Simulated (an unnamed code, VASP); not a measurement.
## Two plane-wave programs on Y4LuGe

```
Y Lu Ge
1.0
     4.75173    0.00000    0.00000
     0.00000    4.75173    0.00000
     0.00000    0.00000    8.90798
Y Lu Ge
4 1 1
Cartesian
  2.3759 0.0000 6.2535
  0.0000 2.3759 2.6544
  2.3759 0.0000 2.6544
  0.0000 2.3759 6.2535
  0.0000 0.0000 0.0000
  2.3759 2.3759 4.4540
```

Change from the starting cell: species swapped into the NaHoF4 type (P4/mmm, No. 123).

Alike in both runs: functional PBE; k mesh 8 × 8 × 4; occupations gaussian, width 0.1 eV; no spin polarisation.

The unnamed code relaxed the structure, and its values are those at the end. VASP's run is a single point on that final structure, the one shown.

|  | VASP | unnamed code |
| --- | --- | --- |
| version | VASP 6.6.1 | unnamed code |
| potentials or method | VASP PAW PBE potentials, release 64 (Y_sv, Lu, Ge_d) | scalar-relativistic, plane waves, PAW |
| plane-wave cutoff (eV) | 620 | 420 |
| valence electrons in the cell | 83 | 83 |

VASP gave:

```
gap on the k mesh at the Fermi level (eV) : none
pressure (GPa)                            : 0.0
rms of the force components (eV/Å)        : 0.004
```

Task: Which values does the unnamed code return?

Result: gap on the k mesh at the Fermi level (eV): none; pressure (GPa): 0.0; rms of the force components (eV/Å): 0.001.

A gap of «none» marks a metal or a gap that the smearing closes.

Spin-orbit coupling is off throughout.

How long it took:

- unnamed code: 99 s of wall time on 1 thread of an AMD EPYC 9R14 (Zen 4), started by `dft run input.yaml --threads 1 --pin off --max-ram 2560MiB --backend cpu --events-out ev --progress --plain --runs-dir out`.

Each run was timed once on a host shared with other jobs, which can slow it. The unnamed code's time covers its whole relaxation, of 5 steps. The unnamed code was a development build. These times show the scale of the cost.
